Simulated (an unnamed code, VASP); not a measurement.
One calculation of Zn2CdSe3, two programs

```
Zn Cd Se
1.0
    -2.07235    2.07235    8.89860
     2.07235   -2.07235    8.89860
     2.07235    2.07235   -8.89860
Zn Cd Se
2 1 3
Direct
  0.67152 0.67152 0.00000
  0.32848 0.32848 0.00000
  0.00000 0.00000 0.00000
  0.75000 0.25000 0.50000
  0.09361 0.59361 0.50000
  0.40639 0.90639 0.50000
```

Alike in both runs: functional PBE; k mesh 10 × 10 × 10; occupations gaussian, width 0.02 eV; no spin polarisation.

The unnamed code relaxed the structure, and its values are those at the end. VASP's run is a single point on that final structure, the one shown.

|  | VASP | unnamed code |
| --- | --- | --- |
| version | VASP 6.6.1 | unnamed code |
| potentials or method | VASP PAW PBE potentials, release 64 (Zn, Cd, Se) | scalar-relativistic, plane waves, PAW |
| plane-wave cutoff (eV) | 520 | 420 |
| valence electrons in the cell | 54 | 92 |

|  | VASP | unnamed code | unnamed code less VASP |
| --- | --- | --- | --- |
| gap on the k mesh at the Fermi level (eV) | 0.82 | 0.82 | -0.001 |
| least direct gap on the mesh (eV) | 0.82 | 0.82 | -0.001 |
| pressure (GPa) | 0.2 | 0.0 | -0.23 |
| rms of the force components (eV/Å) | 0.006 | 0.001 | -0.0046 |

VASP's potentials hold 54 valence electrons a cell and the unnamed code's 92, so a difference there can come from the potentials and not from the codes.

How long it took:

- unnamed code: 11 min of wall time on 1 thread of an Intel Xeon at 2.5 GHz (Skylake/Cascade Lake), started by `dft run input.yaml --threads 1 --pin off --max-ram 2560MiB --backend cpu --events-out ev --progress --plain --runs-dir out`.

Each run was timed once on a host shared with other jobs, which can slow it. The unnamed code's time covers its whole relaxation, of 4 steps. The unnamed code was a development build. These times show the scale of the cost.
